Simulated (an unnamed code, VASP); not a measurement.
## One calculation of Al36O, two programs

```
CELL_PARAMETERS angstrom
0.00000 6.05839 6.05839
6.05839 0.00000 6.05839
8.07786 8.07786 0.00000
ATOMIC_POSITIONS crystal
Al 0.00300 0.00571 0.99491
Al 0.00061 0.00398 0.24440
Al 0.00697 0.99216 0.50091
Al 0.00211 0.00692 0.74764
Al 0.00513 0.33554 0.99497
Al 0.00370 0.33312 0.24722
Al 0.00566 0.33649 0.49713
Al 0.01406 0.34095 0.74154
Al 0.99832 0.67055 0.00163
Al 0.99739 0.66937 0.24630
Al 0.98725 0.67977 0.48921
Al 0.98793 0.68067 0.75872
Al 0.33559 0.99328 0.00334
Al 0.33687 0.99245 0.25198
Al 0.33467 0.99026 0.50018
Al 0.33974 0.98121 0.75317
Al 0.33734 0.33158 0.00366
Al 0.33629 0.33042 0.24424
Al 0.35372 0.31178 0.48001
Al 0.35649 0.31369 0.76802
Al 0.33468 0.66413 0.00067
Al 0.33232 0.66251 0.25308
Al 0.32688 0.65377 0.50621
Al 0.33132 0.66227 0.75081
Al 0.66873 0.00165 0.99816
Al 0.66621 0.99910 0.24967
Al 0.67036 0.99734 0.49863
Al 0.67060 0.99734 0.74925
Al 0.67529 0.33101 0.99587
Al 0.67445 0.33225 0.24453
Al 0.68660 0.32810 0.49458
Al 0.67768 0.33311 0.74761
Al 0.66370 0.66728 0.00351
Al 0.66219 0.66485 0.25294
Al 0.66096 0.66565 0.50024
Al 0.67570 0.66081 0.74693
O 0.26301 0.40477 0.62424
```

Alike in both runs: task single point; functional PBE; k mesh 4 × 4 × 3; occupations methfessel-paxton of order 1, width 0.1 eV; no spin polarisation.

```csv
,VASP,unnamed code
version,VASP 6.6.1,unnamed code
potentials or method,"VASP PAW PBE potentials, release 64 (Al, O)",plane-wave PAW DFT
plane-wave cutoff (eV),520,420
valence electrons in the cell,114,114
```

VASP gave:

- rms of the force components (eV/Å): 0.072

**Question.** Estimate the unnamed code's values.

**Answer.** rms of the force components (eV/Å): 0.071.

Atom by atom the forces differ by 0.002 eV/Å (rms over components).

Cost of the runs:

- unnamed code: 26 s of wall time on 8 threads of an Arm Neoverse V2, started by `dft run input.yaml --threads 8 --pin off --max-ram 19783MiB --backend cpu --events-out ev --progress --plain --runs-dir out`.

Each run was timed once on a host shared with other jobs, which can slow it. A time includes anything else that the run computed. The unnamed code was a development build.
